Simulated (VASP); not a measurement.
# Rh (P6_3/mmc) in VASP: single point with LDA

Aim: the single point of Rh with LDA.

All numbers are computed with VASP 6.6.1; they aren't measurements. Logs are shortened: lines on timing, memory, paths and dates and some standing lists are left out, and cuts for length are marked.

### 1 The cell of the first run

It takes space group P6_3/mmc (No. 194, hexagonal). Conventional cell: a = 2.731 Å, b = 2.731 Å, c = 4.428 Å, α = 90.00°, β = 90.00°, γ = 120.00°. Within 3.6 Å of Rh (site symmetry -6m2) lie 12 Rh at 2.72 to 2.73 Å.

This isn't the form of Rh at room conditions, which is fcc.

### 2 Single point, LDA

The input, INCAR:

```
SYSTEM = Rh
PREC     = Accurate       ! precision mode
ENCUT    = 500            ! plane-wave cutoff, eV
EDIFF    = 1E-6           ! SCF threshold, eV
ISMEAR   = 0              ! smearing method
SIGMA    = 0.1            ! smearing width, eV
LREAL    = .False.        ! projectors in reciprocal space
LASPH    = .True.         ! aspherical terms in the spheres
NELM     = 120            ! most SCF steps
ALGO     = Normal         ! electronic algorithm
ISIF     = 2              ! what is computed and relaxed
LWAVE    = .False.        ! write WAVECAR
LCHARG   = .False.        ! write CHGCAR
GGA      = CA             ! functional
NBANDS   = 22             ! bands
GGA_COMPAT= .False.
```

The input, KPOINTS:

```
regular mesh
0
Gamma
  13 13 7
  0 0 0
```

The input, POSCAR:

```
Rh
1.0
    2.7309790400      0.0000000000      0.0000000000
   -1.3654895200      2.3650972300      0.0000000000
    0.0000000000      0.0000000000      4.4284890000
Rh
2
Direct
    0.6666666700      0.3333333300      0.7500000000
    0.3333333300      0.6666666700      0.2500000000
```

Potentials or basis: VASP PAW LDA potentials, release 64 (Rh_pv).

The run is started by

```
$ cat potpaw_LDA.64/Rh_pv/POTCAR > POTCAR
$ mpirun -np 1 vasp_std > vasp.out
```

OUTCAR:

```text
SYSTEM = Rh
   PREC = Accurate
   ENCUT = 500
   EDIFF = 1E-6
   ISMEAR = 0
   LREAL = .False.
   LASPH = .True.
   NELM = 120
   ISIF = 2
   GGA = CA

 ion  position               nearest neighbor table
   1  0.667  0.333  0.750-   2 2.72   2 2.72   2 2.72   2 2.72   2 2.72   2 2.72
   2  0.333  0.667  0.250-   1 2.72   1 2.72   1 2.72   1 2.72   1 2.72   1 2.72

  LATTYP: Found a hexagonal cell.
 ALAT       =     2.7309790400
 C/A-ratio  =     1.6215756090

  Lattice vectors:

 A1 = (   2.7309790400,   0.0000000000,   0.0000000000)
 A2 = (  -1.3654895200,   2.3650972300,   0.0000000000)
 A3 = (   0.0000000000,   0.0000000000,   4.4284890000)

Analysis of symmetry for initial positions (statically):
=====================================================================
 Subroutine PRICEL returns:
 Original cell was already a primitive cell.

 Routine SETGRP: Setting up the symmetry group for a
 hexagonal supercell.

 Subroutine GETGRP returns: Found 24 space group operations
 (whereof 12 operations were pure point group operations)
 out of a pool of 24 trial point group operations.

The static configuration has the point symmetry D_3d.
 The point group associated with its full space group is D_6h.

Analysis of symmetry for dynamics (positions and initial velocities):
=====================================================================
 Subroutine PRICEL returns:
 Original cell was already a primitive cell.

 Routine SETGRP: Setting up the symmetry group for a
 hexagonal supercell.

 Subroutine GETGRP returns: Found 24 space group operations
 (whereof 12 operations were pure point group operations)
 out of a pool of 24 trial point group operations.

The dynamic configuration has the point symmetry D_3d.
 The point group associated with its full space group is D_6h.

 Subroutine INISYM returns: Found 24 space group operations
 (whereof 12 operations are pure point group operations),
 and found     1 'primitive' translations

----------------------------------------------------------------------------------------

                                     Primitive cell

  volume of cell :      28.6037

  direct lattice vectors                    reciprocal lattice vectors
     2.730979040  0.000000000  0.000000000     0.366169050  0.211407799  0.000000000
    -1.365489520  2.365097230  0.000000000     0.000000000  0.422815598  0.000000000
     0.000000000  0.000000000  4.428489000     0.000000000  0.000000000  0.225810655

  length of vectors
     2.730979040  2.730979044  4.428489000     0.422815599  0.422815598  0.225810655

  position of ions in fractional coordinates (direct lattice)
     0.666666670  0.333333330  0.750000000
     0.333333330  0.666666670  0.250000000

  ion indices of the primitive-cell ions
   primitive index   ion index
                 1           1
                 2           2

----------------------------------------------------------------------------------------

 KPOINTS: regular mesh

Automatic generation of k-mesh.
 Grid dimensions read from file:
 generate k-points for:   13   13    7

 Generating k-lattice:

  Cartesian coordinates                     Fractional coordinates (reciprocal lattice)
     0.028166850  0.016262138  0.000000000     0.076923077  0.000000000  0.000000000
     0.000000000  0.032524277  0.000000000     0.000000000  0.076923077  0.000000000
     0.000000000  0.000000000  0.032258665     0.000000000  0.000000000  0.142857143

  Length of vectors
     0.032524277  0.032524277  0.032258665

  Shift w.r.t. Gamma in fractional coordinates (k-lattice)
     0.000000000  0.000000000  0.000000000

 Subroutine IBZKPT returns following result:
 ===========================================

 Found     84 irreducible k-points:

 Following reciprocal coordinates:
            Coordinates               Weight
  0.000000  0.000000  0.000000      1.000000
  0.076923  0.000000  0.000000      6.000000
  0.153846 -0.000000  0.000000      6.000000
  0.230769  0.000000  0.000000      6.000000
  0.307692 -0.000000  0.000000      6.000000
  0.384615  0.000000  0.000000      6.000000
[... 16 lines left out ...]
  0.076923  0.000000  0.142857     12.000000
  0.153846 -0.000000  0.142857     12.000000
 [... further k-points ...]
   k-points           NKPTS =     84   k-points in BZ     NKDIM =     84   number of bands    NBANDS=     22
   number of dos      NEDOS =    301   number of ions     NIONS =      2
   total plane-waves  NPLWV =  12800
   dimension x,y,z NGX =    20 NGY =   20 NGZ =   32
   dimension x,y,z NGXF=    40 NGYF=   40 NGZF=   64
   ions per type =               2
   NGX,Y,Z   is equivalent  to a cutoff of  12.17, 12.17, 12.01 a.u.
   NGXF,Y,Z  is equivalent  to a cutoff of  24.35, 24.35, 24.03 a.u.
 SYSTEM =  Rh
   PREC   = accura    normal or accurate (medium, high low for compatibility)
   ISTART =      0    job   : 0-new  1-cont  2-samecut
   ICHARG =      2    charge: 1-file 2-atom 10-const
   ISPIN  =      1    spin polarized calculation?
   LNONCOLLINEAR =      F non collinear calculations
   LSORBIT =      F    spin-orbit coupling
   LASPH  =      T    aspherical Exc in radial PAW
   ENCUT  =  500.0 eV  36.75 Ry    6.06 a.u.   4.98  4.98  8.07*2*pi/ulx,y,z
   NELM   =    120;   NELMIN=  2; NELMDL= -5     # of ELM steps
   EDIFF  = 0.1E-05   stopping-criterion for ELM
   LREAL  =      F    real-space projection
   EDIFFG = 0.1E-04   stopping-criterion for IOM
   NSW    =      0    number of steps for IOM
   IBRION =     -1    ionic relax: 0-MD 1-quasi-New 2-CG
   NFREE  =      0    steps in history (QN), initial steepest desc. (CG)
   ISIF   =      2    stress and relaxation
   ISYM   =      2    0-nonsym 1-usesym 2-fastsym
   POTIM  = 0.5000    time-step for ionic-motion
   TEBEG  =    0.0;   TEEND  =   0.0 temperature during run
   PSTRESS=    0.0 pullay stress
   NELECT =      30.0000    total number of electrons
   NUPDOWN=      -1.0000    fix difference up-down
   EMIN   =  10.00;   EMAX   =-10.00  energy-range for DOS
   EFERMI =   0.00;   METHOD = LEGACY
   ISMEAR =     0;   SIGMA  =   0.10  broadening in eV -4-tet -1-fermi 0-gaus
   EFERMI_NEDOS =   21; number of points for ismear=-14 and -15
   IALGO  =     38    algorithm
   IMIX   =      4    mixing-type and parameters
     AMIX     =   0.40;   BMIX     =  1.00
     AMIX_MAG =   1.60;   BMIX_MAG =  1.00
  volume/ion in A,a.u.               =      14.30        96.51
  Fermi-wavevector in a.u.,A,eV,Ry     =   1.663314  3.143208 37.642066  2.766614
  Thomas-Fermi vector in A             =   2.750053
   LORBIT       =      0    0 simple, 1 ext, 2 COOP (PROOUT), +10 PAW based schemes
   GGA     = CA    functional components
   LHFCALC =     F    Hartree Fock is set to
   AEXX    =    0.0000 exact exchange contribution
   IVDW    =     0    specifies the selected vdW correction
   LEPSILON=     F    determine dielectric tensor
   LRPA    =     F    only Hartree local field effects (RPA)
 non-spin polarized calculation
 Gauss-broadening in eV      SIGMA  =   0.10
  energy-cutoff  :      500.00
  volume of cell :       28.60
 maximum number of plane-waves:       750
 NGX is ok and might be reduce to    20

 number of electron      30.0000011 magnetization

 Free energy of the ion-electron system (eV)
  ---------------------------------------------------
  ext. energy  EPLUGINS =         0.00000000
  ---------------------------------------------------
  free energy    TOTEN  =       -17.16578407 eV

  energy without entropy =      -17.14716513  energy(sigma->0) =      -17.15647460

 E-fermi :  11.1033     XC(G=0): -14.1004

 val. band max:       11.1003061661   @ k =   0.3846   0.1538   0.2857
 cond. band min:      11.1079403640   @ k =   0.0000   0.0000   0.2857
 fundamental gap:      0.0076341979
 Fermi energy:        11.1032929414

 k-point     1 :       0.0000    0.0000    0.0000
  band No.  band energies     occupation
      1     -35.7649      2.00000
      2     -35.1717      2.00000
      3     -35.1717      2.00000
      4     -35.1031      2.00000
      5     -35.0772      2.00000
      6     -35.0772      2.00000
[... 14 lines left out ...]
     21      29.0680      0.00000
     22      29.6848      0.00000

 k-point     2 :       0.0769    0.0000    0.0000
  band No.  band energies     occupation
      1     -35.7527      2.00000
      2     -35.1995      2.00000
      3     -35.1807      2.00000
      4     -35.1081      2.00000
      5     -35.1061      2.00000
      6     -35.0817      2.00000
[... 14 lines left out ...]
     21      29.2975      0.00000
     22      29.7887      0.00000

 k-point     3 :       0.1538   -0.0000    0.0000
  band No.  band energies     occupation
      1     -35.7177      2.00000
      2     -35.2767      2.00000
      3     -35.2051      2.00000
      4     -35.1852      2.00000
      5     -35.1232      2.00000
      6     -35.0946      2.00000
[... 14 lines left out ...]
     21      29.4525      0.00000
     22      29.7578      0.00000

 k-point     4 :       0.2308    0.0000    0.0000
  band No.  band energies     occupation
      1     -35.6642      2.00000
      2     -35.3857      2.00000
      3     -35.2943      2.00000
      4     -35.2386      2.00000
      5     -35.1487      2.00000
      6     -35.1138      2.00000
[... 14 lines left out ...]
     21      28.0984      0.00000
     22      28.6750      0.00000

 k-point     5 :       0.3077   -0.0000    0.0000
  band No.  band energies     occupation
      1     -35.5992      2.00000
      2     -35.5017      2.00000
      3     -35.4072      2.00000
      4     -35.2732      2.00000
      5     -35.1837      2.00000
      6     -35.1348      2.00000
[... 417 lines left out ...]
 k-point    22 :       0.0000    0.0000    0.1429
  band No.  band energies     occupation
      1     -35.7332      2.00000
      2     -35.1670      2.00000
      3     -35.1670      2.00000
      4     -35.1369      2.00000
      5     -35.0819      2.00000
      6     -35.0819      2.00000
[... 14 lines left out ...]
     21      29.1942      0.00000
     22      29.6134      0.00000

 k-point    23 :       0.0769    0.0000    0.1429
  band No.  band energies     occupation
      1     -35.7225      2.00000
      2     -35.1942      2.00000
      3     -35.1758      2.00000
      4     -35.1508      2.00000
      5     -35.1008      2.00000
      6     -35.0866      2.00000
[... 14 lines left out ...]
     21      29.3359      0.00000
     22      29.7766      0.00000

 k-point    24 :       0.1538   -0.0000    0.1429
  band No.  band energies     occupation
      1     -35.6923      2.00000
      2     -35.2694      2.00000
      3     -35.2131      2.00000
      4     -35.1997      2.00000
      5     -35.1294      2.00000
      6     -35.1001      2.00000
[... 14 lines left out ...]
     21      28.9932      0.00000
     22      29.5893      0.00000

 [... further k-points ...]

------------------------ aborting loop because EDIFF is reached ----------------------------------------

  FORCE on cell =-STRESS in cart. coord.  units (eV):
  Direction    XX          YY          ZZ          XY          YZ          ZX
  --------------------------------------------------------------------------------------
  -------------------------------------------------------------------------------------
  Total       -3.2614479     -3.2614479     -3.5061876      0.0000000      0.0000000      0.0000000
  in kB     -182.6829822   -182.6829828   -196.3915488      0.0000000      0.0000000      0.0000000
  external PRESSURE =    -187.2525046 kB  Pullay stress =       0.0000000 kB

 VOLUME and BASIS-vectors are now :
 -----------------------------------------------------------------------------
  energy-cutoff  :      500.00
  volume of cell :       28.60
      direct lattice vectors                 reciprocal lattice vectors
     2.730979040  0.000000000  0.000000000     0.366169050  0.211407799  0.000000000
    -1.365489520  2.365097230  0.000000000     0.000000000  0.422815598  0.000000000
     0.000000000  0.000000000  4.428489000     0.000000000  0.000000000  0.225810655

 POSITION                                       TOTAL-FORCE (eV/Angst)
 -----------------------------------------------------------------------------------
      1.36549      0.78837      3.32137         0.000000      0.000000      0.000000
     -0.00000      1.57673      1.10712        -0.000000     -0.000000      0.000000
 -----------------------------------------------------------------------------------
    total drift:                               -0.000005      0.000003     -0.000000

  FREE ENERGIE OF THE ION-ELECTRON SYSTEM (eV)
  ---------------------------------------------------
  free  energy   TOTEN  =       -17.1657840708 eV

  energy  without entropy=      -17.1471651328  energy(sigma->0) =      -17.15647460
```

It took 20 s on 1 thread of Intel Xeon (Emerald Rapids), shared host; peak memory 0.15 GiB.

What came out:

* Free energy: -17.1658 eV
* Pressure: -18.7 GPa
* Band gap on the k mesh: zero (bands 15 and 16 overlap by 2.20 eV)

Caveat: the cell stands under tension.
